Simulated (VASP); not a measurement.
# SnTe3 (Pm-3m) in VASP: a series of runs

SnTe3 is run at these levels: PBEsol; tasks: relaxation of cell and atoms, single point.

Program: VASP 6.6.1. These are calculated values, not measurements. Logs are shortened: lines on timing, memory, paths and dates and some standing lists are left out, and cuts for length are marked.

**1. The cell of the first run**

It takes space group Pm-3m (No. 221, cubic). The conventional cell has a = 4.860 Å, b = 4.860 Å, c = 4.860 Å, α = 90.00°, β = 90.00°, γ = 90.00°. Within 4.5 Å of Sn (site symmetry m-3m) lie 12 Te at 3.44 Å. Te (site symmetry 4/mmm) has 4 Sn at 3.44 Å and 8 Te at 3.44 Å within 4.5 Å.

**2. Relaxation of cell and atoms, PBEsol, target pressure 10 GPa, at which the enthalpy is minimised**

File INCAR:

```
SYSTEM = SnTe3
ALGO = Normal ; EDIFF = 1E-7
EDIFFG = -0.02 ; ENCUT = 500
GGA = PS ; GGA_COMPAT = .FALSE.
IBRION = 2 ; ISIF = 3
ISMEAR = -1 ; LASPH = .TRUE.
LCHARG = .FALSE. ; LREAL = .FALSE.
LWAVE = .FALSE. ; NELM = 120
NELMIN = 4 ; NSW = 60
PREC = Accurate ; PSTRESS = 100.0
SIGMA = 0.01
```

File KPOINTS:

```
k-points
0
G
  5 5 5
  0 0 0
```

File POSCAR:

```
SnTe3
1.0
    4.8600000000      0.0000000000      0.0000000000
    0.0000000000      4.8600000000      0.0000000000
    0.0000000000      0.0000000000      4.8600000000
Sn Te
1 3
Direct
    0.0000000000      0.0000000000      0.0000000000
    0.0000000000      0.5000000000      0.5000000000
    0.5000000000      0.0000000000      0.5000000000
    0.5000000000      0.5000000000      0.0000000000
```

Potentials or basis: VASP PAW PBE potentials, release 64 (Sn_d, Te).

Launch:

```sh
$ cat potpaw_PBE.64/Sn_d/POTCAR potpaw_PBE.64/Te/POTCAR > POTCAR
$ mpirun -np 1 vasp_std > vasp.out
```

OUTCAR:

```text
SYSTEM = SnTe3
   EDIFF = 1E-7
   EDIFFG = -0.02
   ENCUT = 500
   GGA = PS
   IBRION = 2
   ISIF = 3
   ISMEAR = -1
   LASPH = .TRUE.
   LREAL = .FALSE.
   NELM = 120
   NELMIN = 4
   NSW = 60
   PREC = Accurate
   PSTRESS = 100.0

 ion  position               nearest neighbor table
   1  0.000  0.000  0.000-   2 3.44   3 3.44   4 3.44   2 3.44   3 3.44   2 3.44   4 3.44   2 3.44
                             3 3.44   4 3.44   3 3.44   4 3.44
   2  0.000  0.500  0.500-   1 3.44   3 3.44   4 3.44   1 3.44   4 3.44   1 3.44   3 3.44   1 3.44
                             3 3.44   4 3.44   4 3.44   3 3.44
   3  0.500  0.000  0.500-   1 3.44   2 3.44   4 3.44   1 3.44   4 3.44   2 3.44   4 3.44   4 3.44
                             1 3.44   2 3.44   1 3.44   2 3.44
   4  0.500  0.500  0.000-   1 3.44   2 3.44   3 3.44   2 3.44   3 3.44   1 3.44   3 3.44   3 3.44
                             1 3.44   2 3.44   2 3.44   1 3.44

  LATTYP: Found a simple cubic cell.
 ALAT       =     4.8600000000

  Lattice vectors:

 A1 = (   4.8600000000,   0.0000000000,   0.0000000000)
 A2 = (   0.0000000000,   4.8600000000,   0.0000000000)
 A3 = (   0.0000000000,   0.0000000000,   4.8600000000)

Analysis of symmetry for initial positions (statically):
=====================================================================
 Subroutine PRICEL returns:
 Original cell was already a primitive cell.

 Routine SETGRP: Setting up the symmetry group for a
 simple cubic supercell.

 Subroutine GETGRP returns: Found 48 space group operations
 (whereof 48 operations were pure point group operations)
 out of a pool of 48 trial point group operations.

The static configuration has the point symmetry O_h .

Analysis of symmetry for dynamics (positions and initial velocities):
=====================================================================
 Subroutine PRICEL returns:
 Original cell was already a primitive cell.

 Routine SETGRP: Setting up the symmetry group for a
 simple cubic supercell.

 Subroutine GETGRP returns: Found 48 space group operations
 (whereof 48 operations were pure point group operations)
 out of a pool of 48 trial point group operations.

The dynamic configuration has the point symmetry O_h .

 Subroutine INISYM returns: Found 48 space group operations
 (whereof 48 operations are pure point group operations),
 and found     1 'primitive' translations

----------------------------------------------------------------------------------------

                                     Primitive cell

  volume of cell :     114.7913

  direct lattice vectors                    reciprocal lattice vectors
     4.860000000  0.000000000  0.000000000     0.205761317  0.000000000  0.000000000
     0.000000000  4.860000000  0.000000000     0.000000000  0.205761317  0.000000000
     0.000000000  0.000000000  4.860000000     0.000000000  0.000000000  0.205761317

  length of vectors
     4.860000000  4.860000000  4.860000000     0.205761317  0.205761317  0.205761317

  position of ions in fractional coordinates (direct lattice)
     0.000000000  0.000000000  0.000000000
     0.000000000  0.500000000  0.500000000
     0.500000000  0.000000000  0.500000000
     0.500000000  0.500000000  0.000000000

  ion indices of the primitive-cell ions
   primitive index   ion index
                 1           1
                 2           2
                 3           3
                 4           4

----------------------------------------------------------------------------------------

 KPOINTS: k-points

Automatic generation of k-mesh.
 Grid dimensions read from file:
 generate k-points for:    5    5    5

 Generating k-lattice:

  Cartesian coordinates                     Fractional coordinates (reciprocal lattice)
     0.041152263  0.000000000  0.000000000     0.200000000  0.000000000  0.000000000
     0.000000000  0.041152263  0.000000000     0.000000000  0.200000000  0.000000000
     0.000000000  0.000000000  0.041152263     0.000000000  0.000000000  0.200000000

  Length of vectors
     0.041152263  0.041152263  0.041152263

  Shift w.r.t. Gamma in fractional coordinates (k-lattice)
     0.000000000  0.000000000  0.000000000

 Subroutine IBZKPT returns following result:
 ===========================================

 Found     10 irreducible k-points:

 Following reciprocal coordinates:
            Coordinates               Weight
  0.000000  0.000000  0.000000      1.000000
  0.200000  0.000000  0.000000      6.000000
  0.400000  0.000000  0.000000      6.000000
  0.200000  0.200000  0.000000     12.000000
  0.400000  0.200000  0.000000     24.000000
  0.400000  0.400000  0.000000     12.000000
  0.200000  0.200000  0.200000      8.000000
  0.400000  0.200000  0.200000     24.000000
  0.400000  0.400000  0.200000     24.000000
  0.400000  0.400000  0.400000      8.000000
   k-points           NKPTS =     10   k-points in BZ     NKDIM =     10   number of bands    NBANDS=     20
   number of dos      NEDOS =    301   number of ions     NIONS =      4
   total plane-waves  NPLWV =  46656
   dimension x,y,z NGX =    36 NGY =   36 NGZ =   36
   dimension x,y,z NGXF=    72 NGYF=   72 NGZF=   72
   ions per type =               1   3
   NGX,Y,Z   is equivalent  to a cutoff of  12.31, 12.31, 12.31 a.u.
   NGXF,Y,Z  is equivalent  to a cutoff of  24.63, 24.63, 24.63 a.u.
 SYSTEM =  SnTe3
   PREC   = accura    normal or accurate (medium, high low for compatibility)
   ISTART =      0    job   : 0-new  1-cont  2-samecut
   ICHARG =      2    charge: 1-file 2-atom 10-const
   ISPIN  =      1    spin polarized calculation?
   LNONCOLLINEAR =      F non collinear calculations
   LSORBIT =      F    spin-orbit coupling
   LASPH  =      T    aspherical Exc in radial PAW
   ENCUT  =  500.0 eV  36.75 Ry    6.06 a.u.   8.86  8.86  8.86*2*pi/ulx,y,z
   NELM   =    120;   NELMIN=  4; NELMDL= -5     # of ELM steps
   EDIFF  = 0.1E-06   stopping-criterion for ELM
   LREAL  =      F    real-space projection
   EDIFFG = -.2E-01   stopping-criterion for IOM
   NSW    =     60    number of steps for IOM
   IBRION =      2    ionic relax: 0-MD 1-quasi-New 2-CG
   NFREE  =      1    steps in history (QN), initial steepest desc. (CG)
   ISIF   =      3    stress and relaxation
   ISYM   =      2    0-nonsym 1-usesym 2-fastsym
   POTIM  = 0.5000    time-step for ionic-motion
   TEBEG  =    0.0;   TEEND  =   0.0 temperature during run
   PSTRESS=  100.0 pullay stress
   NELECT =      32.0000    total number of electrons
   NUPDOWN=      -1.0000    fix difference up-down
   EMIN   =  10.00;   EMAX   =-10.00  energy-range for DOS
   EFERMI =   0.00;   METHOD = LEGACY
   ISMEAR =    -1;   SIGMA  =   0.01  broadening in eV -4-tet -1-fermi 0-gaus
   EFERMI_NEDOS =   21; number of points for ismear=-14 and -15
   IALGO  =     38    algorithm
   IMIX   =      4    mixing-type and parameters
     AMIX     =   0.40;   BMIX     =  1.00
     AMIX_MAG =   1.60;   BMIX_MAG =  1.00
  volume/ion in A,a.u.               =      28.70       193.66
  Fermi-wavevector in a.u.,A,eV,Ry     =   1.069437  2.020943 15.560923  1.143696
  Thomas-Fermi vector in A             =   2.205116
   LORBIT       =      0    0 simple, 1 ext, 2 COOP (PROOUT), +10 PAW based schemes
   GGA     = PS    functional components
   LHFCALC =     F    Hartree Fock is set to
   AEXX    =    0.0000 exact exchange contribution
   IVDW    =     0    specifies the selected vdW correction
   LEPSILON=     F    determine dielectric tensor
   LRPA    =     F    only Hartree local field effects (RPA)
 conjugate gradient relaxation of ions
 non-spin polarized calculation
  energy-cutoff  :      500.00
  volume of cell :      114.79
 maximum number of plane-waves:      2945
 NGX is ok and might be reduce to    36

--------------------------------------- Ionic step        1  -------------------------------------------

 number of electron      32.0000012 magnetization

 Free energy of the ion-electron system (eV)
  ---------------------------------------------------
  ext. energy  EPLUGINS =         0.00000000
  ---------------------------------------------------
  free energy    TOTEN  =       -13.98046719 eV

  energy without entropy =      -13.97775833  energy(sigma->0) =      -13.97911276

 E-fermi :   7.6294     XC(G=0): -10.1706

 val. band max:        7.6278360034   @ k =   0.4000   0.2000   0.0000
 cond. band min:       7.6838320071   @ k =   0.2000   0.0000   0.0000
 fundamental gap:      0.0559960036
 Fermi energy:         7.6294142184

 k-point     1 :       0.0000    0.0000    0.0000
  band No.  band energies     occupation
      1     -14.1342      2.00000
      2     -14.1342      2.00000
      3     -14.1328      2.00000
      4     -14.1328      2.00000
      5     -14.1328      2.00000
      6      -5.8380      2.00000
[... 12 lines left out ...]
     19      11.5293      0.00000
     20      11.5294      0.00000

 k-point     2 :       0.2000    0.0000    0.0000
  band No.  band energies     occupation
      1     -14.1340      2.00000
      2     -14.1334      2.00000
      3     -14.1334      2.00000
      4     -14.1330      2.00000
      5     -14.1327      2.00000
      6      -5.6253      2.00000
[... 12 lines left out ...]
     19      10.8101      0.00000
     20      11.2047      0.00000
[... 235 lines left out ...]
 VOLUME and BASIS-vectors are now :
 -----------------------------------------------------------------------------
  energy-cutoff  :      500.00
  volume of cell :       82.51
      direct lattice vectors                 reciprocal lattice vectors
     4.353538419 -0.000000000  0.000000000     0.229698214  0.000000000  0.000000000
    -0.000000000  4.353538419  0.000000000     0.000000000  0.229698214  0.000000000
    -0.000000000 -0.000000000  4.353538419    -0.000000000 -0.000000000  0.229698214

 POSITION                                       TOTAL-FORCE (eV/Angst)
 -----------------------------------------------------------------------------------
      0.00000      0.00000      0.00000        -0.000000     -0.000000      0.000000
     -0.00000      2.17677      2.17677         0.000000      0.000000      0.000000
      2.17677     -0.00000      2.17677         0.000000      0.000000      0.000000
      2.17677      2.17677      0.00000        -0.000000     -0.000000      0.000000
 -----------------------------------------------------------------------------------
    total drift:                                0.000000     -0.000000     -0.000000

  FREE ENERGIE OF THE ION-ELECTRON SYSTEM (eV)
  ---------------------------------------------------
  free  energy   TOTEN  =       -12.0261541495 eV

  energy  without entropy=      -12.0254238071  energy(sigma->0) =      -12.02578898

  enthalpy is  TOTEN    =        -6.8760434806 eV   P V=        5.1501106690

--------------------------------------- Ionic step        3  -------------------------------------------

 number of electron      32.0000014 magnetization

 Free energy of the ion-electron system (eV)
  ---------------------------------------------------
  ext. energy  EPLUGINS =         0.00000000
  ---------------------------------------------------
  free energy    TOTEN  =       -13.63218607 eV

  energy without entropy =      -13.62920691  energy(sigma->0) =      -13.63069649

 E-fermi :  10.0542     XC(G=0): -10.9613

 val. band max:       10.0532115934   @ k =   0.4000   0.2000   0.0000
 cond. band min:      10.0934791760   @ k =   0.4000   0.4000   0.0000
 fundamental gap:      0.0402675826
 Fermi energy:        10.0542397394

 k-point     1 :       0.0000    0.0000    0.0000
  band No.  band energies     occupation
      1     -11.6295      2.00000
      2     -11.6295      2.00000
      3     -11.6266      2.00000
      4     -11.6266      2.00000
      5     -11.6266      2.00000
      6      -4.8286      2.00000
[... 12 lines left out ...]
     19      13.9202      0.00000
     20      13.9202      0.00000

 k-point     2 :       0.2000    0.0000    0.0000
  band No.  band energies     occupation
      1     -11.6290      2.00000
      2     -11.6283      2.00000
      3     -11.6283      2.00000
      4     -11.6267      2.00000
      5     -11.6266      2.00000
      6      -4.5657      2.00000
[... 12 lines left out ...]
     19      14.0731      0.00000
     20      14.4111      0.00000
[... 187 lines left out ...]
  FORCE on cell =-STRESS in cart. coord.  units (eV):
  Direction    XX          YY          ZZ          XY          YZ          ZX
  --------------------------------------------------------------------------------------
  -------------------------------------------------------------------------------------
  Total        5.9947460      5.9947460      5.9947460     -0.0000000      0.0000000     -0.0000000
  in kB       99.4844948     99.4844948     99.4844948     -0.0000000      0.0000000     -0.0000000
  external PRESSURE =      -0.5155052 kB  Pullay stress =     100.0000000 kB

 VOLUME and BASIS-vectors are now :
 -----------------------------------------------------------------------------
  energy-cutoff  :      500.00
  volume of cell :       96.54
      direct lattice vectors                 reciprocal lattice vectors
     4.587492032 -0.000000000  0.000000000     0.217984030  0.000000000  0.000000000
    -0.000000000  4.587492032  0.000000000     0.000000000  0.217984030  0.000000000
    -0.000000000 -0.000000000  4.587492032    -0.000000000 -0.000000000  0.217984030

 POSITION                                       TOTAL-FORCE (eV/Angst)
 -----------------------------------------------------------------------------------
      0.00000      0.00000      0.00000        -0.000000     -0.000000      0.000000
     -0.00000      2.29375      2.29375         0.000000      0.000000      0.000000
      2.29375     -0.00000      2.29375         0.000000      0.000000      0.000000
      2.29375      2.29375      0.00000        -0.000000     -0.000000      0.000000
 -----------------------------------------------------------------------------------
    total drift:                               -0.000000     -0.000000     -0.000000

  FREE ENERGIE OF THE ION-ELECTRON SYSTEM (eV)
  ---------------------------------------------------
  free  energy   TOTEN  =       -13.6321860742 eV

  energy  without entropy=      -13.6292069123  energy(sigma->0) =      -13.63069649

  enthalpy is  TOTEN    =        -7.6063767319 eV   P V=        6.0258093423

 reached required accuracy - stopping structural energy minimisation
```

It took 93 s on 1 thread of Intel Xeon (Emerald Rapids), shared host; peak memory 0.22 GiB.

What came out:

| Property | Result |
| --- | --- |
| Free energy | -13.6322 eV |
| Relaxed volume | 24.14 Å³/atom |
| Relaxed cell | a = 4.587 Å, b = 4.587 Å, c = 4.587 Å, α = 90.00°, β = 90.00°, γ = 90.00° |
| Space group after relaxing (to 0.1 Å) | Pm-3m (No. 221) |
| Energy change on relaxing (the run minimises the enthalpy) | +87.1 meV/atom |
| Ionic steps | 3 |
| Pressure after relaxing | 9.9 GPa |
| Band gap on the k mesh | zero (bands 16 and 17 overlap by 2.27 eV) |

Step by step:
| step | energy change (eV) | largest force (eV/Å) | pressure (GPa) | volume (Å³) |
| --- | --- | --- | --- | --- |
| 1 | 0.0000 | 0.0000 | -2.06 | 114.79 |
| 2 | 1.9543 | 0.0000 | 30.24 | 82.51 |
| 3 | 0.3483 | 0.0000 | 9.95 | 96.54 |

Final structure:
```
CELL_PARAMETERS angstrom
4.58749 0.00000 0.00000
0.00000 4.58749 0.00000
0.00000 0.00000 4.58749
ATOMIC_POSITIONS crystal
Sn 0.00000 0.00000 0.00000
Te 0.00000 0.50000 0.50000
Te 0.50000 0.00000 0.50000
Te 0.50000 0.50000 0.00000
```

Levels at points of the mesh, in eV from the Fermi level:
| k point | band 14 | band 15 | band 16 | band 17 | band 18 | band 19 |
| --- | --- | --- | --- | --- | --- | --- |
| (0.00, 0.00, 0.00) | -1.01 | -1.01 | 0.21 | 0.21 | 0.21 | 3.87 |

Caveat: the cell is relaxed towards a set pressure, so the run minimises the enthalpy, not the energy; the volume moved by over 15 % at a fixed basis, so the end points are rough; the PAW data sets were made with another functional, which shifts forces and pressure a little; spin-orbit coupling is left out, which moves the levels of the heavy elements.

(Part 1 of 2 ends here.)

The gap in the log of VASP goes by the Fermi energy; the results here count the filled bands.